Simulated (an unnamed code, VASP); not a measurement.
TlZnCl3 in VASP and in the unnamed code

Contents of INCAR:

```
SYSTEM = TlZnCl3
PREC = Accurate
ENCUT = 520
EDIFF = 1E-7
ISMEAR = 0
SIGMA = 0.01
LREAL = .False.
LASPH = .True.
NELM = 60
ALGO = Normal
ISIF = 2
LWAVE = .False.
LCHARG = .True.
GGA = PE
LELF = .True.
LVHAR = .True.
NBANDS = 31
```

The input KPOINTS:

```
regular mesh
0
Gamma
  6 6 6
  0 0 0
```

File POSCAR:

```
TlZnCl3
1.0
    4.9070056205      0.0000000000      0.0000000000
    0.0000000000      4.9070056205      0.0000000000
    0.0000000000      0.0000000000      4.9070056205
Tl Zn Cl
1 1 3
Direct
    0.0000000000      0.0000000000      0.0000000000
    0.5000000000      0.5000000000      0.5000000000
    0.5000000000      0.5000000000      0.0000000000
    0.5000000000      0.0000000000      0.5000000000
    0.0000000000      0.5000000000      0.5000000000
```

Input for the unnamed code:

```yaml
crystal:
  lattice:
    - [4.9070056205, 0.0, 0.0]
    - [0.0, 4.9070056205, 0.0]
    - [0.0, 0.0, 4.9070056205]
  atoms:
    - { symbol: Tl, position: [0.0, 0.0, 0.0] }
    - { symbol: Zn, position: [0.5, 0.5, 0.5] }
    - { symbol: Cl, position: [0.5, 0.5, 0.0] }
    - { symbol: Cl, position: [0.5, 0.0, 0.5] }
    - { symbol: Cl, position: [0.0, 0.5, 0.5] }
kpoints:
  mp_grid: { grid: [6, 6, 6] }
  band_path:
    path:
      - [0.0, 0.0, 0.0]
      - [0.0, 0.5, 0.0]
      - [0.5, 0.5, 0.0]
      - [0.5, 0.5, 0.5]
      - [0.0, 0.5, 0.5]
    npoints: 1
hamiltonian:
  xc: pbe
scf:
  occupations: { method: fixed }
  n_extra_bands: 5
output:
  forces: true
  stress: true
  eigenvalues: true
```

Alike in both runs: task single point; functional PBE; k mesh 6 × 6 × 6; no spin polarisation.

|  | VASP | unnamed code |
| --- | --- | --- |
| version | VASP 6.6.1 | unnamed code |
| potentials or method | VASP PAW PBE potentials, release 64 (Tl_d, Zn, Cl) | plane waves, PAW |
| plane-wave cutoff (eV) | 520 | 420 |
| occupations | gaussian, width 0.01 eV | fixed |
| valence electrons in the cell | 46 | 46 |

VASP gave:

* gap on the k mesh at the Fermi level (eV): 1.64
* pressure (GPa): 1.7

Question: What did the unnamed code give for the same quantities?

Answer: gap on the k mesh at the Fermi level (eV): 1.63; pressure (GPa): 1.7.

Neither program's run includes spin-orbit coupling.

How long it took:

|  | VASP | unnamed code |
| --- | --- | --- |
| wall time | not given | 2.5 s |
| run on | 1 core | 2 threads |
| processor | Intel Xeon 6975P-C (Granite Rapids) | Arm Neoverse V2 |
| launch command | `mpirun -np 1 vasp_std > vasp.out` | `dft run input.yaml --threads 2 --pin off --max-ram 3686MiB --backend cpu --events-out ev --progress --plain --runs-dir out` |

Each time is that of a single run on a shared host, so it is rough. A time includes anything else that the run computed. The unnamed code was a development build. These times show the scale of the cost.
